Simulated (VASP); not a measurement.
# PtSe2 (P-3m1) in VASP: a series of runs

Aim: see how the results for PtSe2 move with the level of theory and the settings. Levels: PBE, PBE-based screened hybrid with 25 % exact exchange. Tasks: single point.

Program: VASP 6.6.1. These are calculated values, not measurements. Logs are shortened: lines on timing, memory, paths and dates and some standing lists are left out, and cuts for length are marked.

## 1. The cell of the first run

The structure is trigonal, space group P-3m1 (No. 164). The conventional cell has a = 3.724 Å, b = 3.724 Å, c = 5.062 Å, α = 90.00°, β = 90.00°, γ = 120.00°. Pt (site symmetry -3m) has 6 Se at 2.49 Å within 3.3 Å. Se (site symmetry 3m) has 3 Pt at 2.49 Å and 6 Se at 3.32 Å within 3.4 Å.

## 2. Single point, PBE

Input file INCAR:

```
PREC = Accurate
ENCUT = 500
EDIFF = 1E-6
ISMEAR = 0
SIGMA = 0.019000000000000003
LREAL = False
LASPH = True
NELM = 120
ALGO = Normal
ISIF = 2
LWAVE = False
LCHARG = True
GGA = PE
LELF = True
LVHAR = True
NBANDS = 18
GGA_COMPAT = False
```

Input file KPOINTS:

```
regular mesh
0
Gamma
  8 8 5
```

Input file POSCAR:

```
PtSe2
1.0
    3.7240000000      0.0000000000      0.0000000000
   -1.8620000000      3.2250786037      0.0000000000
    0.0000000000      0.0000000000      5.0620000000
Pt Se
1 2
Direct
    0.0000000000      0.0000000000      0.0000000000
    0.6666666667      0.3333333333      0.7500000000
    0.3333333333      0.6666666667      0.2500000000
```

Potentials or basis: VASP PAW PBE potentials, release 64 (Pt, Se).

Command:

```
cat potpaw_PBE.64/Pt/POTCAR potpaw_PBE.64/Se/POTCAR > POTCAR
mpirun -np 1 vasp_std > vasp.out
```

OUTCAR:

```text
PREC = Accurate
   ENCUT = 500
   EDIFF = 1E-6
   ISMEAR = 0
   LREAL = False
   LASPH = True
   NELM = 120
   ISIF = 2
   GGA = PE

 ion  position               nearest neighbor table
   1  0.000  0.000  0.000-   2 2.49   3 2.49   2 2.49   3 2.49   2 2.49   3 2.49
   2  0.667  0.333  0.750-   1 2.49   1 2.49   1 2.49
   3  0.333  0.667  0.250-   1 2.49   1 2.49   1 2.49

  LATTYP: Found a hexagonal cell.
 ALAT       =     3.7240000000
 C/A-ratio  =     1.3592910849

  Lattice vectors:

 A1 = (   3.7240000000,   0.0000000000,   0.0000000000)
 A2 = (  -1.8620000000,   3.2250786037,   0.0000000000)
 A3 = (   0.0000000000,   0.0000000000,   5.0620000000)

Analysis of symmetry for initial positions (statically):
=====================================================================
 Subroutine PRICEL returns:
 Original cell was already a primitive cell.

 Routine SETGRP: Setting up the symmetry group for a
 hexagonal supercell.

 Subroutine GETGRP returns: Found 12 space group operations
 (whereof 12 operations were pure point group operations)
 out of a pool of 24 trial point group operations.

The static configuration has the point symmetry D_3d.

Analysis of symmetry for dynamics (positions and initial velocities):
=====================================================================
 Subroutine PRICEL returns:
 Original cell was already a primitive cell.

 Routine SETGRP: Setting up the symmetry group for a
 hexagonal supercell.

 Subroutine GETGRP returns: Found 12 space group operations
 (whereof 12 operations were pure point group operations)
 out of a pool of 24 trial point group operations.

The dynamic configuration has the point symmetry D_3d.

 Subroutine INISYM returns: Found 12 space group operations
 (whereof 12 operations are pure point group operations),
 and found     1 'primitive' translations

----------------------------------------------------------------------------------------

                                     Primitive cell

  volume of cell :      60.7956

  direct lattice vectors                    reciprocal lattice vectors
     3.724000000  0.000000000  0.000000000     0.268528464  0.155034981  0.000000000
    -1.862000000  3.225078604  0.000000000     0.000000000  0.310069962  0.000000000
     0.000000000  0.000000000  5.062000000     0.000000000  0.000000000  0.197550375

  length of vectors
     3.724000000  3.724000000  5.062000000     0.310069962  0.310069962  0.197550375

  position of ions in fractional coordinates (direct lattice)
     0.000000000  0.000000000  0.000000000
     0.666666667  0.333333333  0.750000000
     0.333333333  0.666666667  0.250000000

  ion indices of the primitive-cell ions
   primitive index   ion index
                 1           1
                 2           2
                 3           3

----------------------------------------------------------------------------------------

 KPOINTS: regular mesh

Automatic generation of k-mesh.
 Grid dimensions read from file:
 generate k-points for:    8    8    5

 Generating k-lattice:

  Cartesian coordinates                     Fractional coordinates (reciprocal lattice)
     0.033566058  0.019379373  0.000000000     0.125000000  0.000000000  0.000000000
     0.000000000  0.038758745  0.000000000     0.000000000  0.125000000  0.000000000
     0.000000000  0.000000000  0.039510075     0.000000000  0.000000000  0.200000000

  Length of vectors
     0.038758745  0.038758745  0.039510075

  Shift w.r.t. Gamma in fractional coordinates (k-lattice)
     0.000000000  0.000000000  0.000000000

 Subroutine IBZKPT returns following result:
 ===========================================

 Found     40 irreducible k-points:

 Following reciprocal coordinates:
            Coordinates               Weight
  0.000000  0.000000  0.000000      1.000000
  0.125000 -0.000000  0.000000      6.000000
  0.250000 -0.000000  0.000000      6.000000
  0.375000  0.000000  0.000000      6.000000
  0.500000 -0.000000  0.000000      3.000000
  0.125000  0.125000  0.000000      6.000000
[... 16 lines left out ...]
 -0.125000  0.500000  0.200000     12.000000
  0.250000  0.250000  0.200000     12.000000
 [... further k-points ...]
   k-points           NKPTS =     40   k-points in BZ     NKDIM =     40   number of bands    NBANDS=     18
   number of dos      NEDOS =    301   number of ions     NIONS =      3
   total plane-waves  NPLWV =  31360
   dimension x,y,z NGX =    28 NGY =   28 NGZ =   40
   dimension x,y,z NGXF=    56 NGYF=   56 NGZF=   80
   ions per type =               1   2
   NGX,Y,Z   is equivalent  to a cutoff of  12.50, 12.50, 13.14 a.u.
   NGXF,Y,Z  is equivalent  to a cutoff of  25.00, 25.00, 26.27 a.u.
 SYSTEM =  unknown system
   PREC   = accura    normal or accurate (medium, high low for compatibility)
   ISTART =      0    job   : 0-new  1-cont  2-samecut
   ICHARG =      2    charge: 1-file 2-atom 10-const
   ISPIN  =      1    spin polarized calculation?
   LNONCOLLINEAR =      F non collinear calculations
   LSORBIT =      F    spin-orbit coupling
   LASPH  =      T    aspherical Exc in radial PAW
   ENCUT  =  500.0 eV  36.75 Ry    6.06 a.u.   6.79  6.79  9.23*2*pi/ulx,y,z
   NELM   =    120;   NELMIN=  2; NELMDL= -5     # of ELM steps
   EDIFF  = 0.1E-05   stopping-criterion for ELM
   LREAL  =      F    real-space projection
   EDIFFG = 0.1E-04   stopping-criterion for IOM
   NSW    =      0    number of steps for IOM
   IBRION =     -1    ionic relax: 0-MD 1-quasi-New 2-CG
   NFREE  =      0    steps in history (QN), initial steepest desc. (CG)
   ISIF   =      2    stress and relaxation
   ISYM   =      2    0-nonsym 1-usesym 2-fastsym
   POTIM  = 0.5000    time-step for ionic-motion
   TEBEG  =    0.0;   TEEND  =   0.0 temperature during run
   PSTRESS=    0.0 pullay stress
   NELECT =      22.0000    total number of electrons
   NUPDOWN=      -1.0000    fix difference up-down
   EMIN   =  10.00;   EMAX   =-10.00  energy-range for DOS
   EFERMI =   0.00;   METHOD = LEGACY
   ISMEAR =     0;   SIGMA  =   0.02  broadening in eV -4-tet -1-fermi 0-gaus
   EFERMI_NEDOS =   21; number of points for ismear=-14 and -15
   IALGO  =     38    algorithm
   IMIX   =      4    mixing-type and parameters
     AMIX     =   0.40;   BMIX     =  1.00
     AMIX_MAG =   1.60;   BMIX_MAG =  1.00
  volume/ion in A,a.u.               =      20.27       136.76
  Fermi-wavevector in a.u.,A,eV,Ry     =   1.166608  2.204570 18.517184  1.360975
  Thomas-Fermi vector in A             =   2.303119
   LORBIT       =      0    0 simple, 1 ext, 2 COOP (PROOUT), +10 PAW based schemes
   GGA     = PE    functional components
   LHFCALC =     F    Hartree Fock is set to
   AEXX    =    0.0000 exact exchange contribution
   IVDW    =     0    specifies the selected vdW correction
   LEPSILON=     F    determine dielectric tensor
   LRPA    =     F    only Hartree local field effects (RPA)
 non-spin polarized calculation
 Gauss-broadening in eV      SIGMA  =   0.02
  energy-cutoff  :      500.00
  volume of cell :       60.80
 maximum number of plane-waves:      1556
 NGX is ok and might be reduce to    28

 number of electron      21.9999999 magnetization

 Free energy of the ion-electron system (eV)
  ---------------------------------------------------
  ext. energy  EPLUGINS =         0.00000000
  ---------------------------------------------------
  free energy    TOTEN  =       -14.18502919 eV

  energy without entropy =      -14.18486014  energy(sigma->0) =      -14.18494466

 E-fermi :   6.6324     XC(G=0): -10.6315

 val. band max:        6.5867386135   @ k =   0.0000   0.1250   0.2000
 cond. band min:       6.6517097446   @ k =   0.3750   0.2500   0.0000
 fundamental gap:      0.0649711311
 Fermi energy:         6.6324394416

 k-point     1 :       0.0000    0.0000    0.0000
  band No.  band energies     occupation
      1      -9.1763      2.00000
      2      -6.3507      2.00000
      3      -0.6624      2.00000
      4       0.0361      2.00000
      5       0.0361      2.00000
      6       2.4915      2.00000
[... 10 lines left out ...]
     17      13.8136      0.00000
     18      18.3487      0.00000

 k-point     2 :       0.1250   -0.0000    0.0000
  band No.  band energies     occupation
      1      -9.0015      2.00000
      2      -6.4291      2.00000
      3      -0.4566      2.00000
      4       0.1481      2.00000
      5       0.1633      2.00000
      6       2.2426      2.00000
[... 10 lines left out ...]
     17      14.3643      0.00000
     18      16.3187      0.00000

 k-point     3 :       0.2500   -0.0000    0.0000
  band No.  band energies     occupation
      1      -8.5191      2.00000
      2      -6.6295      2.00000
      3       0.0396      2.00000
      4       0.4191      2.00000
      5       0.5450      2.00000
      6       1.3048      2.00000
[... 10 lines left out ...]
     17      14.8096      0.00000
     18      14.8790      0.00000

 k-point     4 :       0.3750    0.0000    0.0000
  band No.  band energies     occupation
      1      -7.8706      2.00000
      2      -6.9012      2.00000
      3      -0.3184      2.00000
      4       0.6457      2.00000
      5       0.9079      2.00000
      6       1.4849      2.00000
[... 375 lines left out ...]
      4       0.5037      2.00000
      5       1.3463      2.00000
      6       1.3616      2.00000
[... 10 lines left out ...]
     17      15.5833      0.00000
     18      16.0920      0.00000

 k-point    23 :      -0.1250    0.5000    0.2000
  band No.  band energies     occupation
      1      -7.5286      2.00000
      2      -6.9859      2.00000
      3      -0.7456      2.00000
      4       0.3493      2.00000
      5       0.9137      2.00000
      6       2.0403      2.00000
[... 10 lines left out ...]
     17      15.7985      0.00000
     18      16.4470      0.00000

 k-point    24 :       0.2500    0.2500    0.2000
  band No.  band energies     occupation
      1      -7.5194      2.00000
      2      -7.0106      2.00000
      3      -0.2189      2.00000
      4       0.2579      2.00000
      5       0.7397      2.00000
      6       1.5328      2.00000
[... 10 lines left out ...]
     17      15.0010      0.00000
     18      15.5595      0.00000

 [... further k-points ...]
[... 5 lines left out ...]
  --------------------------------------------------------------------------------------
  -------------------------------------------------------------------------------------
  Total        2.9962974      2.9962974      2.3381596      0.0000000      0.0000000      0.0000000
  in kB       78.9629542     78.9629542     61.6187114      0.0000000      0.0000000      0.0000000
  external PRESSURE =      73.1815399 kB  Pullay stress =       0.0000000 kB

 VOLUME and BASIS-vectors are now :
 -----------------------------------------------------------------------------
  energy-cutoff  :      500.00
  volume of cell :       60.80
      direct lattice vectors                 reciprocal lattice vectors
     3.724000000  0.000000000  0.000000000     0.268528464  0.155034981  0.000000000
    -1.862000000  3.225078604  0.000000000     0.000000000  0.310069962  0.000000000
     0.000000000  0.000000000  5.062000000     0.000000000  0.000000000  0.197550375

 POSITION                                       TOTAL-FORCE (eV/Angst)
 -----------------------------------------------------------------------------------
      0.00000      0.00000      0.00000        -0.000000      0.000000      0.000000
      1.86200      1.07503      3.79650        -0.000000      0.000000     -0.574988
     -0.00000      2.15005      1.26550         0.000000     -0.000000      0.574988
 -----------------------------------------------------------------------------------
    total drift:                               -0.000000     -0.000000     -0.000000

  FREE ENERGIE OF THE ION-ELECTRON SYSTEM (eV)
  ---------------------------------------------------
  free  energy   TOTEN  =       -14.1850291916 eV

  energy  without entropy=      -14.1848601355  energy(sigma->0) =      -14.18494466
```

Wall time 35 s (1 thread of AMD EPYC 7R43 (Zen 3), shared host); peak memory 0.16 GiB.

Results:

- Free energy: -14.1850 eV
- Pressure: 7.3 GPa
- Largest force: 0.575 eV/Å
- Band gap on the k mesh: zero (bands 11 and 12 overlap by 0.30 eV)

Forces on the atoms (eV/Å):
```
Pt   0.000  0.000  0.000
Se   0.000  0.000 -0.575
Se   0.000  0.000  0.575
```

Levels at points of the mesh, in eV from the Fermi level:
| k point | band 8 | band 9 | band 10 | band 11 | band 12 | band 13 | band 14 | band 15 |
| --- | --- | --- | --- | --- | --- | --- | --- | --- |
| (0.00, 0.00, 0.00) | -2.69 | -1.17 | -1.17 | 0.32 | 1.37 | 1.37 | 3.52 | 4.12 |
| (0.50, 0.00, 0.00) | -3.65 | -3.63 | -3.54 | -3.08 | 0.57 | 2.26 | 4.68 | 5.74 |

Caveat: the cell stands under pressure; spin-orbit coupling is left out, which moves the levels of the heavy elements.

## 3. Single point, PBE

Input file INCAR:

```
SYSTEM = PtSe2
ALGO = Normal ; EDIFF = 1E-6
ENCUT = 500 ; GGA = PE
GGA_COMPAT = .False. ; ISIF = 2
ISMEAR = 0 ; LASPH = .True.
LCHARG = .True. ; LELF = .True.
LREAL = .False. ; LVHAR = .True.
LWAVE = .False. ; NBANDS = 18
NELM = 120 ; PREC = Accurate
SIGMA = 0.027000000000000003
```

Input file KPOINTS:

```
k-points
0
Gamma
  8 8 5
  0 0 0
```

POSCAR is that of step 2.

Potentials or basis: VASP PAW PBE potentials, release 64 (Pt, Se).

Command:

```
cat potpaw_PBE.64/Pt/POTCAR potpaw_PBE.64/Se/POTCAR > POTCAR
mpirun -np 1 vasp_std > vasp.out
```

Run time: 33 s. Hardware: 1 thread of AMD EPYC 7R43 (Zen 3), shared host; peak memory 0.17 GiB.

Results (log left out):

| Property | Result |
| --- | --- |
| Free energy | -14.1851 eV |
| Pressure | 7.3 GPa |
| Largest force | 0.576 eV/Å |
| Band gap on the k mesh | zero (bands 11 and 12 overlap by 0.30 eV) |

Forces in eV/Å, atoms in the order of the input:
```
Pt   0.000  0.000  0.000
Se   0.000  0.000 -0.576
Se   0.000  0.000  0.576
```

Stress tensor (GPa, compression positive):
```
7.90 0.00 0.00
0.00 7.90 0.00
0.00 0.00 6.16
```

Levels at points of the mesh, in eV from the Fermi level:
```tsv
k point	band 9	band 10	band 11	band 12	band 13	band 14
(0.00, 0.00, 0.00)	-1.16	-1.16	0.32	1.37	1.37	3.53
(0.50, 0.00, 0.00)	-3.62	-3.54	-3.08	0.58	2.27	4.69
```

Caveat: the cell stands under pressure; spin-orbit coupling is left out, which moves the levels of the heavy elements.

## 4. Single point, PBE-based screened hybrid with 25 % exact exchange

POSCAR is that of step 3.

Input file INCAR.step1:

```
SYSTEM = PtSe2
PREC = Accurate
ENCUT = 400
EDIFF = 1E-5
ISMEAR = -1
SIGMA = 0.05
LREAL = .False.
LASPH = .True.
NELM = 120
ALGO = Normal
ISIF = 2
LWAVE = .True.
LCHARG = .False.
NBANDS = 18
GGA = PE
GGA_COMPAT = .False.
```

Input file INCAR.step2:

```
SYSTEM = PtSe2
PREC = Accurate
ENCUT = 400
EDIFF = 1E-6
ISMEAR = -1
SIGMA = 0.05
LREAL = .False.
LASPH = .True.
NELM = 120
ALGO = Normal
ISIF = 2
LWAVE = .False.
LCHARG = .False.
GGA = PE
LHFCALC = .True.
AEXX = 0.25
HFSCREEN = 0.3
PRECFOCK = Normal
NBANDS = 18
ISTART = 1
GGA_COMPAT = .False.
```

Input file KPOINTS:

```
regular mesh
0
Gamma
  5 5 3
  0 0 0
```

Command:

```
cat potpaw_PBE.64/Pt/POTCAR potpaw_PBE.64/Se/POTCAR > POTCAR
cp INCAR.step1 INCAR
mpirun -np 1 vasp_std > vasp.out
cp INCAR.step2 INCAR
mpirun -np 1 vasp_std > vasp.out
```

Wall time 11 min (1 thread of Oxide Virtual Turin-like, shared host); peak memory 0.23 GiB.

The run converged. Its results:

* Free energy: -16.6578 eV
* Pressure: 2.9 GPa
* Largest force: 0.110 eV/Å
* Band gap on the k mesh: 0.08 eV (least direct gap 1.25 eV)

Forces in eV/Å, atoms in the order of the input:
```
Pt   0.000  0.000  0.000
Se   0.000  0.000 -0.110
Se   0.000  0.000  0.110
```

Stress tensor (GPa, compression positive):
```
2.93 0.00 0.00
0.00 2.93 0.00
0.00 0.00 2.70
```

Levels at points of the mesh, in eV from the valence-band top:
```
           k point  band 9  band 10  band 11  band 12  band 13  band 14
(0.00, 0.00, 0.00)   -1.69    -1.69     0.00     1.27     1.27     3.56
```

Caveat: the smearing spreads over this small gap; the PAW data sets were made with another functional, which shifts forces and pressure a little; spin-orbit coupling is left out, which moves the levels of the heavy elements. A k mesh can miss the band edges.

## 5. Overview

| level | k mesh | cutoff (eV) | smearing | grid for exact exchange (PRECFOCK) | share of exact exchange | screening parameter | gap on the mesh (eV) | pressure (GPa) | largest force (eV/Å) |
| --- | --- | --- | --- | --- | --- | --- | --- | --- | --- |
| PBE | 8 × 8 × 5 | 500 | gaussian 0.019 eV | - | - | - | none | 7.3 | 0.57 |
| PBE | 8 × 8 × 5 | 500 | gaussian 0.027 eV | - | - | - | none | 7.3 | 0.58 |
| PBE-based screened hybrid with 25 % exact exchange | 5 × 5 × 3 | 400 | fermi-dirac 0.05 eV | Normal | 0.25 | 0.3 1/Å | 0.08 | 2.9 | 0.11 |

Alike in all rows: task single point; potentials or basis VASP PAW PBE potentials, release 64 (Pt, Se); no spin polarisation; cell as given.

On the cell as given the gap runs from zero (PBE) to 0.08 eV (PBE-based screened hybrid with 25 % exact exchange); the meshes differ, which moves gaps too. The pressure there spans 2.9 GPa (PBE-based screened hybrid with 25 % exact exchange) to 7.3 GPa (PBE); a positive pressure means that this level wants a larger cell, a negative one a smaller.

Caveats: spin-orbit coupling is left out, which moves the levels of the heavy elements; the cell stands under pressure (at least some runs); the smearing spreads over this small gap (at least some runs); the PAW data sets were made with another functional, which shifts forces and pressure a little (at least some runs).

Total energies depend on the potentials used, so only differences within one code and one set of settings carry meaning.

The gap in the log of VASP goes by the Fermi energy; the results here count the filled bands.